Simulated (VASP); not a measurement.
# Sb: single point with PBE0

Crystal: Sb.

```xyz
1
Lattice="3.1600 0.0000 0.0000 0.0000 3.1600 0.0000 0.0000 0.0000 3.1600" Properties=species:S:1:pos:R:3 pbc="T T T"
Sb    0.0000    0.0000    0.0000
```

This isn't the form of Sb at room conditions, which is rhombohedral.

- Program: VASP 6.6.1
- Task: single point
- Functional: PBE0
- Potentials or basis: VASP PAW PBE potentials, release 64 (Sb)
- Cutoff: 450 eV
- k mesh: 5 × 5 × 5
- Occupations: fermi-dirac, width 0.05 eV
- Spin: no spin polarisation

The pressure is -5.6 GPa and the band gap on the k mesh is zero (an odd number of electrons rules out a gap without spin polarisation).

Levels at points of the mesh, in eV from the Fermi level:
| k point | band 1 | band 2 | band 3 | band 4 | band 5 | band 6 |
| --- | --- | --- | --- | --- | --- | --- |
| (0.00, 0.00, 0.00) | -13.78 | 3.87 | 3.91 | 3.91 | 7.68 | 7.69 |

It took 60 s on 4 MPI ranks on Intel(R) Xeon(R) 6975P-C (Granite Rapids), on a shared host, peak memory 0.13 GiB a rank.

Caveat: the k points lie up to 0.40 Å⁻¹ apart, too coarse for converged energies and pressures of a metal; the PAW data sets were made with another functional, which shifts forces and pressure a little; spin-orbit coupling is left out, which moves the levels of the heavy elements; an odd number of electrons without spin polarisation forces a metal; a magnetic or distorted state may lie lower.
